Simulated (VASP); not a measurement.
# Rb (Im-3m) in VASP: notebook

Rb is run at these levels: PBEsol; tasks: single point.

Program: VASP 6.6.1. These are calculated values, not measurements. Logs are shortened: lines on timing, memory, paths and dates and some standing lists are left out, and cuts for length are marked.

## (1) The cell of the first run

The structure is cubic, space group Im-3m (No. 229). Conventional cell: a = 5.527 Å, b = 5.527 Å, c = 5.527 Å, α = 90.00°, β = 90.00°, γ = 90.00°.

## (2) Single point, PBEsol

File INCAR:

```
SYSTEM = Rb
ALGO = Normal
EDIFF = 1E-6
ENCUT = 500
GGA = PS
GGA_COMPAT = .False.
ISIF = 2
ISMEAR = -1
LASPH = .True.
LCHARG = .False.
LREAL = .False.
LWAVE = .False.
NBANDS = 10
NELM = 120
PREC = Accurate
SIGMA = 0.05
```

File KPOINTS:

```
k-points
0
Gamma
  11 11 11
  0 0 0
```

File POSCAR:

```
Rb
1.0
    2.7637068966      2.7637068966      2.7637068966
   -2.7637068966      2.7637068966      2.7637068966
   -2.7637068966     -2.7637068966      2.7637068966
Rb
1
Direct
    0.0000000000      0.0000000000      0.0000000000
```

Potentials or basis: VASP PAW PBE potentials, release 64 (Rb_sv).

The run is started by

```console
> cat potpaw_PBE.64/Rb_sv/POTCAR > POTCAR
> mpirun -np 1 vasp_std > vasp.out
```

OUTCAR:

```text
SYSTEM = Rb
   EDIFF = 1E-6
   ENCUT = 500
   GGA = PS
   ISIF = 2
   ISMEAR = -1
   LASPH = .True.
   LREAL = .False.
   NELM = 120
   PREC = Accurate

 ion  position               nearest neighbor table
   1  0.000  0.000  0.000-

  LATTYP: Found a body centered cubic cell.
 ALAT       =     5.5274137932

  Lattice vectors:

 A1 = (   2.7637068966,  -2.7637068966,  -2.7637068966)
 A2 = (   2.7637068966,   2.7637068966,   2.7637068966)
 A3 = (  -2.7637068966,  -2.7637068966,   2.7637068966)

Analysis of symmetry for initial positions (statically):
=====================================================================
 Subroutine PRICEL returns:
 Original cell was already a primitive cell.

 Routine SETGRP: Setting up the symmetry group for a
 body centered cubic supercell.

 Subroutine GETGRP returns: Found 48 space group operations
 (whereof 48 operations were pure point group operations)
 out of a pool of 48 trial point group operations.

The static configuration has the point symmetry O_h .

Analysis of symmetry for dynamics (positions and initial velocities):
=====================================================================
 Subroutine PRICEL returns:
 Original cell was already a primitive cell.

 Routine SETGRP: Setting up the symmetry group for a
 body centered cubic supercell.

 Subroutine GETGRP returns: Found 48 space group operations
 (whereof 48 operations were pure point group operations)
 out of a pool of 48 trial point group operations.

The dynamic configuration has the point symmetry O_h .

 Subroutine INISYM returns: Found 48 space group operations
 (whereof 48 operations are pure point group operations),
 and found     1 'primitive' translations

----------------------------------------------------------------------------------------

                                     Primitive cell

  volume of cell :      84.4376

  direct lattice vectors                    reciprocal lattice vectors
     2.763706897  2.763706897  2.763706897     0.180916435  0.000000000  0.180916435
    -2.763706897  2.763706897  2.763706897    -0.180916435  0.180916435  0.000000000
    -2.763706897 -2.763706897  2.763706897     0.000000000 -0.180916435  0.180916435

  length of vectors
     4.786880762  4.786880762  4.786880762     0.255854476  0.255854476  0.255854476

  position of ions in fractional coordinates (direct lattice)
     0.000000000  0.000000000  0.000000000

  ion indices of the primitive-cell ions
   primitive index   ion index
                 1           1

----------------------------------------------------------------------------------------

 KPOINTS: k-points

Automatic generation of k-mesh.
 Grid dimensions read from file:
 generate k-points for:   11   11   11

 Generating k-lattice:

  Cartesian coordinates                     Fractional coordinates (reciprocal lattice)
     0.016446949  0.000000000  0.016446949     0.090909091  0.000000000  0.000000000
    -0.016446949  0.016446949  0.000000000     0.000000000  0.090909091  0.000000000
     0.000000000 -0.016446949  0.016446949     0.000000000  0.000000000  0.090909091

  Length of vectors
     0.023259498  0.023259498  0.023259498

  Shift w.r.t. Gamma in fractional coordinates (k-lattice)
     0.000000000  0.000000000  0.000000000

 Subroutine IBZKPT returns following result:
 ===========================================

 Found     56 irreducible k-points:

 Following reciprocal coordinates:
            Coordinates               Weight
  0.000000  0.000000  0.000000      1.000000
  0.090909  0.000000  0.000000     12.000000
  0.181818  0.000000  0.000000     12.000000
  0.272727  0.000000  0.000000     12.000000
  0.363636  0.000000  0.000000     12.000000
  0.454545  0.000000  0.000000     12.000000
[... 16 lines left out ...]
  0.363636  0.181818  0.090909     48.000000
  0.454545  0.181818  0.090909     48.000000
 [... further k-points ...]
   k-points           NKPTS =     56   k-points in BZ     NKDIM =     56   number of bands    NBANDS=     10
   number of dos      NEDOS =    301   number of ions     NIONS =      1
   total plane-waves  NPLWV =  46656
   dimension x,y,z NGX =    36 NGY =   36 NGZ =   36
   dimension x,y,z NGXF=    72 NGYF=   72 NGZF=   72
   ions per type =               1
   NGX,Y,Z   is equivalent  to a cutoff of  12.50, 12.50, 12.50 a.u.
   NGXF,Y,Z  is equivalent  to a cutoff of  25.01, 25.01, 25.01 a.u.
 SYSTEM =  Rb
   PREC   = accura    normal or accurate (medium, high low for compatibility)
   ISTART =      0    job   : 0-new  1-cont  2-samecut
   ICHARG =      2    charge: 1-file 2-atom 10-const
   ISPIN  =      1    spin polarized calculation?
   LNONCOLLINEAR =      F non collinear calculations
   LSORBIT =      F    spin-orbit coupling
   LASPH  =      T    aspherical Exc in radial PAW
   ENCUT  =  500.0 eV  36.75 Ry    6.06 a.u.   8.73  8.73  8.73*2*pi/ulx,y,z
   NELM   =    120;   NELMIN=  2; NELMDL= -5     # of ELM steps
   EDIFF  = 0.1E-05   stopping-criterion for ELM
   LREAL  =      F    real-space projection
   EDIFFG = 0.1E-04   stopping-criterion for IOM
   NSW    =      0    number of steps for IOM
   IBRION =     -1    ionic relax: 0-MD 1-quasi-New 2-CG
   NFREE  =      0    steps in history (QN), initial steepest desc. (CG)
   ISIF   =      2    stress and relaxation
   ISYM   =      2    0-nonsym 1-usesym 2-fastsym
   POTIM  = 0.5000    time-step for ionic-motion
   TEBEG  =    0.0;   TEEND  =   0.0 temperature during run
   PSTRESS=    0.0 pullay stress
   NELECT =       9.0000    total number of electrons
   NUPDOWN=      -1.0000    fix difference up-down
   EMIN   =  10.00;   EMAX   =-10.00  energy-range for DOS
   EFERMI =   0.00;   METHOD = LEGACY
   ISMEAR =    -1;   SIGMA  =   0.05  broadening in eV -4-tet -1-fermi 0-gaus
   EFERMI_NEDOS =   21; number of points for ismear=-14 and -15
   IALGO  =     38    algorithm
   IMIX   =      4    mixing-type and parameters
     AMIX     =   0.40;   BMIX     =  1.00
     AMIX_MAG =   1.60;   BMIX_MAG =  1.00
  volume/ion in A,a.u.               =      84.44       569.81
  Fermi-wavevector in a.u.,A,eV,Ry     =   0.776206  1.466817  8.197453  0.602496
  Thomas-Fermi vector in A             =   1.878635
   LORBIT       =      0    0 simple, 1 ext, 2 COOP (PROOUT), +10 PAW based schemes
   GGA     = PS    functional components
   LHFCALC =     F    Hartree Fock is set to
   AEXX    =    0.0000 exact exchange contribution
   IVDW    =     0    specifies the selected vdW correction
   LEPSILON=     F    determine dielectric tensor
   LRPA    =     F    only Hartree local field effects (RPA)
 non-spin polarized calculation
  energy-cutoff  :      500.00
  volume of cell :       84.44
 maximum number of plane-waves:      2163
   NGX = 17   NGY = 17   NGZ = 17

 number of electron       9.0000000 magnetization

 Free energy of the ion-electron system (eV)
  ---------------------------------------------------
  ext. energy  EPLUGINS =         0.00000000
  ---------------------------------------------------
  free energy    TOTEN  =        -1.02927160 eV

  energy without entropy =       -1.02295746  energy(sigma->0) =       -1.02611453

 E-fermi :   0.1320     XC(G=0):  -5.7105

 val. band max:        0.1010848760   @ k =   0.4545   0.1818   0.0909
 cond. band min:       0.1655322120   @ k =   0.4545   0.0000   0.0000
 fundamental gap:      0.0644473360
 Fermi energy:         0.1320327311

 k-point     1 :       0.0000    0.0000    0.0000
  band No.  band energies     occupation
      1     -28.7025      2.00000
      2     -12.7408      2.00000
      3     -12.7408      2.00000
      4     -12.7408      2.00000
      5      -1.9619      2.00000
      6       3.8631      0.00000
      7       3.8631      0.00000
      8       3.8631      0.00000
      9       4.8636      0.00000
     10       4.8636      0.00000

 k-point     2 :       0.0909    0.0000    0.0000
  band No.  band energies     occupation
      1     -28.7020      2.00000
      2     -12.7511      2.00000
      3     -12.7441      2.00000
      4     -12.7408      2.00000
      5      -1.8572      2.00000
      6       3.7055      0.00000
      7       3.7191      0.00000
      8       3.9618      0.00000
      9       4.6532      0.00000
     10       4.8242      0.00000

 k-point     3 :       0.1818    0.0000    0.0000
  band No.  band energies     occupation
      1     -28.7007      2.00000
      2     -12.7782      2.00000
      3     -12.7530      2.00000
      4     -12.7409      2.00000
      5      -1.5519      2.00000
      6       3.1463      0.00000
      7       3.4064      0.00000
      8       4.2540      0.00000
      9       4.5950      0.00000
     10       4.7711      0.00000

 k-point     4 :       0.2727    0.0000    0.0000
  band No.  band energies     occupation
      1     -28.6990      2.00000
      2     -12.8133      2.00000
      3     -12.7645      2.00000
      4     -12.7409      2.00000
      5      -1.0728      2.00000
      6       2.4428      0.00000
      7       3.0897      0.00000
      8       4.7059      0.00000
      9       4.7282      0.00000
     10       4.8009      0.00000

 k-point     5 :       0.3636    0.0000    0.0000
  band No.  band energies     occupation
      1     -28.6974      2.00000
      2     -12.8448      2.00000
      3     -12.7750      2.00000
      4     -12.7410      2.00000
      5      -0.4669      1.99999
      6       1.7545      0.00000
      7       2.8520      0.00000
      8       4.7039      0.00000
      9       4.9657      0.00000
     10       5.3645      0.00000

 k-point     6 :       0.4545    0.0000    0.0000
  band No.  band energies     occupation
      1     -28.6965      2.00000
      2     -12.8634      2.00000
      3     -12.7812      2.00000
      4     -12.7410      2.00000
      5       0.1655      0.67700
      6       1.1179      0.00000
      7       2.7272      0.00000
      8       4.5638      0.00000
      9       5.2850      0.00000
     10       5.7627      0.00000
[... 183 lines left out ...]
 k-point    21 :       0.4545    0.0909    0.0909
  band No.  band energies     occupation
      1     -28.6961      2.00000
      2     -12.8606      2.00000
      3     -12.7850      2.00000
      4     -12.7483      2.00000
      5       0.2616      0.13928
      6       1.1474      0.00000
      7       2.7873      0.00000
      8       3.9617      0.00000
      9       5.3227      0.00000
     10       6.0995      0.00000

 k-point    22 :       0.2727    0.1818    0.0909
  band No.  band energies     occupation
      1     -28.6988      2.00000
      2     -12.8013      2.00000
      3     -12.7665      2.00000
      4     -12.7548      2.00000
      5      -1.0676      2.00000
      6       2.7246      0.00000
      7       3.1414      0.00000
      8       3.8479      0.00000
      9       4.5430      0.00000
     10       5.4045      0.00000

 k-point    23 :       0.3636    0.1818    0.0909
  band No.  band energies     occupation
      1     -28.6972      2.00000
      2     -12.8285      2.00000
      3     -12.7796      2.00000
      4     -12.7560      2.00000
      5      -0.5322      2.00000
      6       2.1314      0.00000
      7       2.8603      0.00000
      8       3.9291      0.00000
      9       4.9072      0.00000
     10       5.3098      0.00000

 k-point    24 :       0.4545    0.1818    0.0909
  band No.  band energies     occupation
      1     -28.6960      2.00000
      2     -12.8493      2.00000
      3     -12.7901      2.00000
      4     -12.7559      2.00000
      5       0.1011      1.29996
      6       1.5140      0.00000
      7       2.6650      0.00000
      8       3.8852      0.00000
      9       5.0119      0.00000
     10       5.6508      0.00000

 [... further k-points ...]

------------------------ aborting loop because EDIFF is reached ----------------------------------------

  FORCE on cell =-STRESS in cart. coord.  units (eV):
  Direction    XX          YY          ZZ          XY          YZ          ZX
  --------------------------------------------------------------------------------------
  -------------------------------------------------------------------------------------
  Total        0.0327854      0.0327854      0.0327854     -0.0000000     -0.0000000     -0.0000000
  in kB        0.6220920      0.6220920      0.6220920     -0.0000000     -0.0000000     -0.0000000
  external PRESSURE =       0.6220920 kB  Pullay stress =       0.0000000 kB

 VOLUME and BASIS-vectors are now :
 -----------------------------------------------------------------------------
  energy-cutoff  :      500.00
  volume of cell :       84.44
      direct lattice vectors                 reciprocal lattice vectors
     2.763706897  2.763706897  2.763706897     0.180916435  0.000000000  0.180916435
    -2.763706897  2.763706897  2.763706897    -0.180916435  0.180916435  0.000000000
    -2.763706897 -2.763706897  2.763706897     0.000000000 -0.180916435  0.180916435

 POSITION                                       TOTAL-FORCE (eV/Angst)
 -----------------------------------------------------------------------------------
      0.00000      0.00000      0.00000         0.000000      0.000000      0.000000
 -----------------------------------------------------------------------------------
    total drift:                                0.000000      0.000000      0.000000

  FREE ENERGIE OF THE ION-ELECTRON SYSTEM (eV)
  ---------------------------------------------------
  free  energy   TOTEN  =        -1.0292716034 eV

  energy  without entropy=       -1.0229574616  energy(sigma->0) =       -1.02611453
```

Run time: 31 s. Hardware: 1 thread of Intel Xeon 8481C, shared host; peak memory 0.21 GiB.

What came out:

| Quantity | Value |
| --- | --- |
| Free energy | -1.0293 eV |
| Pressure | 0.1 GPa |
| Band gap on the k mesh | zero (an odd number of electrons rules out a gap without spin polarisation) |

Levels at points of the mesh, in eV from the Fermi level:
```
           k point  band 1  band 2  band 3  band 4  band 5  band 6  band 7  band 8
(0.00, 0.00, 0.00)  -28.83  -12.87  -12.87  -12.87   -2.09    3.73    3.73    3.73
```

Caveat: the PAW data sets were made with another functional, which shifts forces and pressure a little.

[end of part 1 of 2]

The gap in the log of VASP goes by the Fermi energy; the results here count the filled bands.